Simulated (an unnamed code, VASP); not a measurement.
**Two plane-wave programs on CdF2**

File INCAR:

```
SYSTEM = CdF2
ALGO = Normal ; EDIFF = 1E-6
ENCUT = 520 ; GGA = PS
ISIF = 2 ; ISMEAR = 0
LASPH = .TRUE. ; LCHARG = .FALSE.
LREAL = .FALSE. ; LWAVE = .FALSE.
NBANDS = 20 ; NELM = 100
PREC = Accurate ; SIGMA = 0.05
```

KPOINTS

```
k-points
0
G
  8 8 8
  0 0 0
```

POSCAR

```
CdF2
1.0
    0.0000000000      2.6144824844      2.5117333228
    2.6144824844      0.0000000000      2.5117333228
    2.6144824844      2.6144824844      0.0000000000
Cd F
1 2
Direct
    0.0000000000      0.0000000000      0.0000000000
    0.2500000000      0.2500000000      0.2500000000
    0.7500000000      0.7500000000      0.7500000000
```

Input for the unnamed code:

```yaml
crystal:
  lattice:
    - [0.0, 2.6144824844, 2.5117333228]
    - [2.6144824844, 0.0, 2.5117333228]
    - [2.6144824844, 2.6144824844, 0.0]
  atoms:
    - { symbol: Cd, position: [0.0, 0.0, 0.0] }
    - { symbol: F, position: [0.25, 0.25, 0.25] }
    - { symbol: F, position: [0.75, 0.75, 0.75] }
basis:
  ecutwfc: 520.0
kpoints:
  mp_grid: { grid: [8, 8, 8] }
hamiltonian:
  xc: pbesol
scf:
  occupations: { method: gaussian, width: 0.05 }
output:
  forces: true
  stress: true
  eigenvalues: true
```

Alike in both runs: task single point; functional PBEsol; k mesh 8 × 8 × 8; occupations gaussian, width 0.05 eV; no spin polarisation.

```csv
,VASP,unnamed code
version,VASP 6.6.1,unnamed code
potentials or method,"VASP PAW PBE potentials, release 64 (Cd, F)","scalar-relativistic, plane waves, PAW"
plane-wave cutoff (eV),520,520
valence electrons in the cell,26,34
```

```tsv
	VASP	unnamed code	unnamed code less VASP
gap on the k mesh at the Fermi level (eV)	3.30	3.35	+0.042
least direct gap on the mesh (eV)	3.58	3.63	+0.042
pressure (GPa)	20.5	18.8	-1.68
traceless stress, the component that is largest in VASP (GPa)	3.18	3.27	+0.083
```

VASP's potentials were made for PBE, not for PBEsol. VASP's potentials hold 26 valence electrons a cell and the unnamed code's 34, so a difference there can come from the potentials and not from the codes.

How long it took:

|  | unnamed code | VASP |
| --- | --- | --- |
| wall time | 2.8 s | not given |
| run on | 1 thread | 1 core |
| processor | Arm Neoverse V1 | Intel Xeon Platinum 8259CL (Skylake/Cascade Lake) |
| launch command | `dft run input.yaml --threads 1 --pin off --max-ram 2048MiB --backend cpu --events-out ev --progress --plain --runs-dir out` | `mpirun -np 1 vasp_std > vasp.out` |

Each run was timed once on a host shared with other jobs, which can slow it. A run may also have computed things that aren't shown. The unnamed code was a development build.
